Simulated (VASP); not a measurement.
# CaB15N15 (a cell with a defect) in VASP: a series of runs, part 2 of 2

VASP 6.6.1.

## (3) Electric field gradients, PBE, collinear spin

INCAR reads:

```
PREC = Accurate ; ENCUT = 520
EDIFF = 1E-8 ; ISMEAR = -1
SIGMA = 0.01 ; LREAL = False
LASPH = True ; NELM = 200
ALGO = Normal ; ISIF = 2
LWAVE = False ; LCHARG = False
ISPIN = 2 ; MAGMOM = 0 0 0 0 0 0 0 0 0 0 0 0 0 0 0 0.16 0.01 0.01 0.01 0.01 0.15 0.15 0.01 0.01 0.15 0.01 0 0.01 0.01 0 0
LORBIT = 11 ; NUPDOWN = 1.0
GGA = PE ; LEFG = True
NELECT = 129.0 ; NBANDS = 90
GGA_COMPAT = False
```

KPOINTS reads:

```
Automatic mesh
0
Gamma
  1 1 1
  0.25 0.25 0.25
```

POSCAR reads:

```
CaB15N15
1.0
   -3.6241103844      3.6241103844     -3.6241103844
    3.6241103844      3.6241103844      3.6241103844
    3.6241103844     -3.6241103844     -3.6241103844
B Ca N
15 1 15
Direct
    0.0000000000      0.0000000000      0.0000000000
    0.0000000000      0.2500000000      0.7500000000
    0.0000000000      0.5000000000      0.5000000000
    0.0000000000      0.7500000000      0.2500000000
    0.2500000000      0.0000000000      0.7500000000
    0.2500000000      0.5000000000      0.2500000000
    0.2500000000      0.7500000000      0.0000000000
    0.5000000000      0.0000000000      0.5000000000
    0.5000000000      0.2500000000      0.2500000000
    0.5000000000      0.5000000000      0.0000000000
    0.5000000000      0.7500000000      0.7500000000
    0.7500000000      0.0000000000      0.2500000000
    0.7500000000      0.2500000000      0.0000000000
    0.7500000000      0.5000000000      0.7500000000
    0.7500000000      0.7500000000      0.5000000000
    0.2500000000      0.2500000000      0.5000000000
    0.0000000000      0.2500000000      0.0000000000
    0.0000000000      0.5000000000      0.7500000000
    0.0000000000      0.7500000000      0.5000000000
    0.2500000000      0.0000000000      0.0000000000
    0.2500000000      0.2500000000      0.7500000000
    0.2500000000      0.5000000000      0.5000000000
    0.2500000000      0.7500000000      0.2500000000
    0.5000000000      0.0000000000      0.7500000000
    0.5000000000      0.2500000000      0.5000000000
    0.5000000000      0.5000000000      0.2500000000
    0.5000000000      0.7500000000      0.0000000000
    0.7500000000      0.0000000000      0.5000000000
    0.7500000000      0.2500000000      0.2500000000
    0.7500000000      0.5000000000      0.0000000000
    0.7500000000      0.7500000000      0.7500000000
```

Potentials or basis: VASP PAW PBE potentials, release 64 (B, Ca_sv, N).

Command:

```sh
cat potpaw_PBE.64/B/POTCAR potpaw_PBE.64/Ca_sv/POTCAR potpaw_PBE.64/N/POTCAR > POTCAR
mpirun -np 1 vasp_std > vasp.out
```

OUTCAR:

```text
PREC = Accurate
   ENCUT = 520
   EDIFF = 1E-8
   ISMEAR = -1
   LREAL = False
   LASPH = True
   NELM = 200
   ISIF = 2
   ISPIN = 2
   LORBIT = 11
   NUPDOWN = 1.0
   GGA = PE
   NELECT = 129.0

 ion  position               nearest neighbor table
   1  0.000  0.000  0.000-  17 1.57  20 1.57  31 1.57  16 2.56
   2  0.000  0.250  0.750-  17 1.57  18 1.57  21 1.57  28 1.57  16 2.56
   3  0.000  0.500  0.500-  18 1.57  19 1.57  22 1.57  29 1.57  16 2.56
   4  0.000  0.750  0.250-  19 1.57  23 1.57  30 1.57  16 2.56
   5  0.250  0.000  0.750-  19 1.57  20 1.57  21 1.57  24 1.57  16 2.56
   6  0.250  0.500  0.250-  17 1.57  22 1.57  23 1.57  26 1.57  16 2.56
   7  0.250  0.750  0.000-  18 1.57  20 1.57  23 1.57  27 1.57
   8  0.500  0.000  0.500-  23 1.57  24 1.57  25 1.57  28 1.57  16 2.56
   9  0.500  0.250  0.250-  20 1.57  25 1.57  26 1.57  29 1.57  16 2.56
  10  0.500  0.500  0.000-  21 1.57  26 1.57  27 1.57  30 1.57  16 2.56
  11  0.500  0.750  0.750-  22 1.57  24 1.57  27 1.57  31 1.57  16 2.56
  12  0.750  0.000  0.250-  27 1.57  28 1.57  29 1.57  16 2.56
  13  0.750  0.250  0.000-  17 1.57  24 1.57  29 1.57  30 1.57
  14  0.750  0.500  0.750-  18 1.57  25 1.57  30 1.57  31 1.57  16 2.56
  15  0.750  0.750  0.500-  19 1.57  26 1.57  28 1.57  31 1.57
  16  0.250  0.250  0.500-  21 1.57  22 1.57  25 1.57   6 2.56   8 2.56   9 2.56  10 2.56   2 2.56
                             3 2.56   5 2.56   1 2.56  11 2.56  14 2.56   4 2.56  12 2.56
  17  0.000  0.250  0.000-   1 1.57   2 1.57   6 1.57  13 1.57
  18  0.000  0.500  0.750-   2 1.57   3 1.57   7 1.57  14 1.57
  19  0.000  0.750  0.500-   3 1.57   4 1.57   5 1.57  15 1.57
  20  0.250  0.000  0.000-   1 1.57   5 1.57   7 1.57   9 1.57
  21  0.250  0.250  0.750-   2 1.57   5 1.57  10 1.57  16 1.57
  22  0.250  0.500  0.500-   3 1.57   6 1.57  11 1.57  16 1.57
  23  0.250  0.750  0.250-   4 1.57   6 1.57   7 1.57   8 1.57
  24  0.500  0.000  0.750-   5 1.57   8 1.57  11 1.57  13 1.57
  25  0.500  0.250  0.500-   8 1.57   9 1.57  14 1.57  16 1.57
  26  0.500  0.500  0.250-   6 1.57   9 1.57  10 1.57  15 1.57
  27  0.500  0.750  0.000-   7 1.57  10 1.57  11 1.57  12 1.57
  28  0.750  0.000  0.500-   2 1.57   8 1.57  12 1.57  15 1.57
  29  0.750  0.250  0.250-   3 1.57   9 1.57  12 1.57  13 1.57
  30  0.750  0.500  0.000-   4 1.57  10 1.57  13 1.57  14 1.57
  31  0.750  0.750  0.750-   1 1.57  11 1.57  14 1.57  15 1.57

  LATTYP: Found a body centered cubic cell.
 ALAT       =     7.2482207688

  Lattice vectors:

 A1 = (  -3.6241103844,   3.6241103844,  -3.6241103844)
 A2 = (   3.6241103844,   3.6241103844,   3.6241103844)
 A3 = (   3.6241103844,  -3.6241103844,  -3.6241103844)

Analysis of symmetry for initial positions (statically):
=====================================================================
 Subroutine PRICEL returns:
 Original cell was already a primitive cell.

 Routine SETGRP: Setting up the symmetry group for a
 body centered cubic supercell.

 Subroutine GETGRP returns: Found  6 space group operations
 (whereof  2 operations were pure point group operations)
 out of a pool of 48 trial point group operations.

The static configuration has the point symmetry C_1h.
 The point group associated with its full space group is C_3v.

[... 381 lines left out ...]
------------------------ aborting loop because EDIFF is reached ----------------------------------------

  FORCE on cell =-STRESS in cart. coord.  units (eV):
  Direction    XX          YY          ZZ          XY          YZ          ZX
  --------------------------------------------------------------------------------------
  -------------------------------------------------------------------------------------
  Total       25.3931717     25.3931717     25.3931717     -8.7706766      8.7706766      8.7706766
  in kB      213.6797118    213.6797118    213.6797118    -73.8039211     73.8039211     73.8039211
  external PRESSURE =     213.6797118 kB  Pullay stress =       0.0000000 kB

 VOLUME and BASIS-vectors are now :
 -----------------------------------------------------------------------------
  energy-cutoff  :      520.00
  volume of cell :      190.40
      direct lattice vectors                 reciprocal lattice vectors
    -3.624110384  3.624110384 -3.624110384     0.000000000  0.137964893 -0.137964893
     3.624110384  3.624110384  3.624110384     0.137964893  0.137964893  0.000000000
     3.624110384 -3.624110384 -3.624110384     0.137964893  0.000000000 -0.137964893

 POSITION                                       TOTAL-FORCE (eV/Angst)
 -----------------------------------------------------------------------------------
      0.00000      0.00000      0.00000        -1.312086     -0.136576      1.312086
      3.62411     -1.81206     -1.81206        -0.013718     -0.151372      0.003247
      3.62411      0.00000      0.00000        -0.013718     -0.003247      0.151372
      3.62411      1.81206      1.81206        -1.312086     -1.312086      0.136576
      1.81206     -1.81206     -3.62411        -0.003247     -0.151372      0.013718
      1.81206      1.81206      0.00000        -0.003247     -0.013718      0.151372
[... 23 lines left out ...]
     -0.90603      4.53014     -0.90603         0.367201      0.367201      0.114996
      2.71808      2.71808     -2.71808         0.367201     -0.114996     -0.367201
 -----------------------------------------------------------------------------------
    total drift:                                0.000006      0.000006     -0.000006

  FREE ENERGIE OF THE ION-ELECTRON SYSTEM (eV)
  ---------------------------------------------------
  free  energy   TOTEN  =      -248.9478374645 eV

  energy  without entropy=     -248.9338456366  energy(sigma->0) =     -248.94084155

 Electric field gradients (V/A^2)
---------------------------------------------------------------------
 ion       V_xx      V_yy      V_zz      V_xy      V_xz      V_yz
---------------------------------------------------------------------
   1      -0.137     0.274    -0.137    -6.708    -5.912     6.708
   2      -0.034     0.987    -0.953    -2.410     0.581    -0.408
   3      -0.034    -0.953     0.987    -0.581     2.410    -0.408
   4      -0.137    -0.137     0.274     5.912     6.708     6.708
   5      -0.953     0.987    -0.034     0.408     0.581     2.410
   6      -0.953    -0.034     0.987    -0.581    -0.408     2.410
[... 23 lines left out ...]
  30       0.495     0.495    -0.989     4.108     0.337     0.337
  31       0.495    -0.989     0.495    -0.337    -4.108     0.337
---------------------------------------------------------------------

 Electric field gradients after diagonalization (V/A^2)
 (convention: |V_zz| > |V_xx| > |V_yy|)
----------------------------------------------------------------------
 ion       V_xx      V_yy      V_zz     asymmetry (V_yy - V_xx)/ V_zz
----------------------------------------------------------------------
   1      -6.853    -6.049    12.902       0.062
   2      -2.025    -1.031     3.056       0.325
   3      -2.025    -1.031     3.056       0.325
   4      -6.853    -6.049    12.902       0.062
   5      -2.025    -1.031     3.056       0.325
   6      -2.025    -1.031     3.056       0.325
[... 23 lines left out ...]
  30      -3.614    -1.030     4.644       0.556
  31      -3.614    -1.030     4.644       0.556
----------------------------------------------------------------------

           NMR quadrupolar parameters

 Cq : quadrupolar parameter    Cq=e*Q*V_zz/h
 eta: asymmetry parameters     (V_yy - V_xx)/ V_zz
 Q  : nuclear electric quadrupole moment in mb (millibarn)
----------------------------------------------------------------------
 ion       Cq(MHz)       eta       Q (mb)
----------------------------------------------------------------------
   1       0.031       0.062       1.000
   2       0.007       0.325       1.000
   3       0.007       0.325       1.000
   4       0.031       0.062       1.000
   5       0.007       0.325       1.000
   6       0.007       0.325       1.000
[... 23 lines left out ...]
  30       0.011       0.556       1.000
  31       0.011       0.556       1.000
----------------------------------------------------------------------

 total charge

# of ion       s       p       d       tot
------------------------------------------
    1        0.658   1.214   0.000   1.873
    2        0.668   1.335   0.000   2.003
    3        0.668   1.335   0.000   2.003
    4        0.658   1.214   0.000   1.873
    5        0.668   1.335   0.000   2.003
    6        0.668   1.335   0.000   2.003
[... 23 lines left out ...]
   30        1.208   2.743   0.000   3.951
   31        1.208   2.743   0.000   3.951
--------------------------------------------------
tot         30.651  66.959   1.991  99.601

 magnetization (x)

# of ion       s       p       d       tot
------------------------------------------
    1       -0.000   0.002   0.000   0.002
    2        0.000   0.001   0.000   0.001
    3        0.000   0.001   0.000   0.001
    4       -0.000   0.002   0.000   0.002
    5        0.000   0.001   0.000   0.001
    6        0.000   0.001   0.000   0.001
[... 23 lines left out ...]
   30        0.000   0.005   0.000   0.005
   31        0.000   0.005   0.000   0.005
--------------------------------------------------
tot          0.056   0.653   0.258   0.966
```

Wall time 2.5 min (1 thread of Intel Xeon (Emerald Rapids), shared host); peak memory 0.4 GiB.

What came out:

| Item | Value |
| --- | --- |
| Free energy | -248.9478 eV |
| Largest force | 21.972 eV/Å |
| Net moment | 1.00 μB per cell |
| Site moments | B +0.00; Ca +0.37; N +0.01, +0.15 (each value once) μB |
| Largest electric field gradient by atom | B +12.9, +3.1, -1.4, +3.3 (each value once); Ca -101.4; N +14.5, -5.7, -16.7, +4.6 (each value once) V/Å² |
| Valence electrons inside the program's atomic spheres | B 1.87, 2.00, 2.01 (each value once); Ca 10.36; N 3.94, 3.95, 4.06 (each value once) |

Forces on the atoms (eV/Å):
```
B    -1.312  -0.137   1.312
B    -0.014  -0.151   0.003
B    -0.014  -0.003   0.151
B    -1.312  -1.312   0.137
B    -0.003  -0.151   0.014
B    -0.003  -0.014   0.151
B     0.085   0.002  -0.002
B    -0.151  -0.003   0.014
B    -0.151  -0.014   0.003
B     0.293   0.118  -0.293
B     0.293   0.293  -0.118
B    -0.137  -1.312   1.312
B     0.002   0.002  -0.085
B     0.118   0.293  -0.293
B     0.002   0.085  -0.002
Ca  -11.523 -11.523  11.523
N     0.558  -0.689  -0.714
N    -0.046   0.024  -0.024
N     0.558   0.714   0.689
N     0.714  -0.689  -0.558
N    12.523 -13.005 -12.523
N    12.523  12.523  13.005
N     0.714   0.558   0.689
N     0.024   0.024   0.046
N   -13.005  12.523 -12.523
N     0.024  -0.046  -0.024
N    -0.115   0.367  -0.367
N    -0.689   0.714  -0.558
N    -0.689   0.558  -0.714
N     0.367   0.367   0.115
N     0.367  -0.115  -0.367
```

Electric field gradients, principal values (V/Å²):
| atom | least | middle | greatest (by size) |
| --- | --- | --- | --- |
| 1 B | -6.049 | -6.853 | 12.902 |
| 2 B | -1.031 | -2.025 | 3.056 |
| 3 B | -1.031 | -2.025 | 3.056 |
| 4 B | -6.049 | -6.853 | 12.902 |
| 5 B | -1.031 | -2.025 | 3.056 |
| 6 B | -1.031 | -2.025 | 3.056 |
| 7 B | 0.577 | 0.806 | -1.384 |
| 8 B | -1.031 | -2.025 | 3.056 |
| 9 B | -1.031 | -2.025 | 3.056 |
| 10 B | -1.329 | -1.925 | 3.254 |
| 11 B | -1.329 | -1.925 | 3.254 |
| 12 B | -6.049 | -6.853 | 12.902 |
| 13 B | 0.577 | 0.806 | -1.384 |
| 14 B | -1.329 | -1.925 | 3.254 |
| 15 B | 0.577 | 0.806 | -1.384 |
| 16 Ca | 50.714 | 50.714 | -101.428 |
| 17 N | -5.402 | -9.098 | 14.499 |
| 18 N | 2.248 | 3.413 | -5.661 |
| 19 N | -5.402 | -9.098 | 14.499 |
| 20 N | -5.402 | -9.098 | 14.499 |
| 21 N | 7.404 | 9.309 | -16.713 |
| 22 N | 7.404 | 9.309 | -16.713 |
| 23 N | -5.402 | -9.098 | 14.499 |
| 24 N | 2.248 | 3.413 | -5.661 |
| 25 N | 7.404 | 9.309 | -16.713 |
| 26 N | 2.248 | 3.413 | -5.661 |
| 27 N | -1.030 | -3.614 | 4.644 |
| 28 N | -5.402 | -9.098 | 14.499 |
| 29 N | -5.402 | -9.098 | 14.499 |
| 30 N | -1.030 | -3.614 | 4.644 |
| 31 N | -1.030 | -3.614 | 4.644 |

Caveat: the k points lie up to 1.23 Å⁻¹ apart, too coarse for converged energies, forces and pressures; the cell carries a net charge on a neutralising background, which shifts energy and pressure; the cell is charged against a uniform background, so pressure and absolute levels hang on convention; without QUAD_EFG the Cq values of the log hold for a quadrupole moment of 1 mb, not for the nuclei; the total moment is fixed, so each spin has its own Fermi level and the state may be an excited one.
